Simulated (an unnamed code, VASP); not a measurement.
**One calculation of KIr6, two programs**

File INCAR:

```
SYSTEM = KIr6
PREC     = Accurate       ! precision mode
ENCUT    = 520            ! plane-wave cutoff, eV
EDIFF    = 1E-6           ! SCF threshold, eV
ISMEAR   = 0              ! smearing method
SIGMA    = 0.1            ! smearing width, eV
LREAL    = .FALSE.        ! projectors in reciprocal space
LASPH    = .TRUE.         ! aspherical terms in the spheres
NELM     = 60             ! most SCF steps
ALGO     = Fast           ! electronic algorithm
ISIF     = 2              ! what is computed and relaxed
LWAVE    = .FALSE.        ! write WAVECAR
LCHARG   = .FALSE.        ! write CHGCAR
GGA      = PE             ! functional
NBANDS   = 40             ! bands
```

The input KPOINTS:

```
Automatic mesh
0
G
  4 4 2
  0 0 0
```

File POSCAR:

```
KIr6
1.0
    2.9790370100     -4.5730496600      0.0000000000
    2.9790370100      4.5730496600      0.0000000000
    0.0000000000      0.0000000000      7.5727817600
K Ir
1 6
Direct
    0.0000000000      0.0000000000      0.0000000000
    0.5000000000      0.5000000000      0.1913392900
    0.5000000000      0.5000000000      0.8086607100
    0.0000000000      0.5000000000      0.6913391400
    0.5000000000      0.0000000000      0.3086608600
    0.5000000000      0.0000000000      0.6913391400
    0.0000000000      0.5000000000      0.3086608600
```

Input for the unnamed code:

```yaml
crystal:
  lattice:
    - [2.97903701, -4.57304966, 0.0]
    - [2.97903701, 4.57304966, 0.0]
    - [0.0, 0.0, 7.57278176]
  atoms:
    - { symbol: K, position: [0.0, 0.0, 0.0] }
    - { symbol: Ir, position: [0.5, 0.5, 0.19133929] }
    - { symbol: Ir, position: [0.5, 0.5, 0.80866071] }
    - { symbol: Ir, position: [0.0, 0.5, 0.69133914] }
    - { symbol: Ir, position: [0.5, 0.0, 0.30866086] }
    - { symbol: Ir, position: [0.5, 0.0, 0.69133914] }
    - { symbol: Ir, position: [0.0, 0.5, 0.30866086] }
basis:
  ecutwfc: 420
kpoints:
  mp_grid: { grid: [4, 4, 2] }
hamiltonian:
  xc: pbe
scf:
  occupations: { method: gaussian, width: 0.1 }
  lower_state_search: "off"
output:
  forces: true
  stress: true
  eigenvalues: true
```

Alike in both runs: task single point; functional PBE; k mesh 4 × 4 × 2; occupations gaussian, width 0.1 eV; no spin polarisation.

|  | VASP | unnamed code |
| --- | --- | --- |
| version | VASP 6.6.1 | unnamed code |
| potentials or method | VASP PAW PBE potentials, release 64 (K_sv, Ir) | scalar-relativistic, plane waves, PAW |
| plane-wave cutoff (eV) | 520 | 420 |
| valence electrons in the cell | 63 | 111 |

|  | VASP | unnamed code | unnamed code less VASP |
| --- | --- | --- | --- |
| gap on the k mesh at the Fermi level (eV) | none | none | - |
| pressure (GPa) | -22.8 | -22.9 | -0.14 |
| traceless stress, the component that is largest in VASP (GPa) | 2.16 | 2.17 | +0.003 |
| rms of the force components (eV/Å) | 0.584 | 0.589 | +0.0057 |

Atom by atom the forces differ by 0.006 eV/Å (rms over components). A gap of «none» marks a metal or a gap that the smearing closes. With one functional, cell and mesh, what is left measures potentials, basis and numerics. VASP's potentials hold 63 valence electrons a cell and the unnamed code's 111, so a difference there can come from the potentials and not from the codes.

The k mesh is coarse, so the values compare programs but aren't converged. Neither program's run includes spin-orbit coupling.

Run times:

|  | unnamed code | VASP |
| --- | --- | --- |
| wall time | 5.2 s | not given |
| run on | 1 thread | 1 core |
| processor | Intel Xeon Platinum 8581C (Emerald Rapids) | AMD EPYC 7R43 (Zen 3) |
| launch command | `dft run input.yaml --threads 1 --pin off --max-ram 2560MiB --backend cpu --events-out ev --progress --plain --runs-dir out` | `mpirun -np 1 vasp_std > vasp.out` |

Each time is that of a single run on a host shared with other jobs, which can slow it. A run may also have computed things that aren't shown. The unnamed code was a development build.
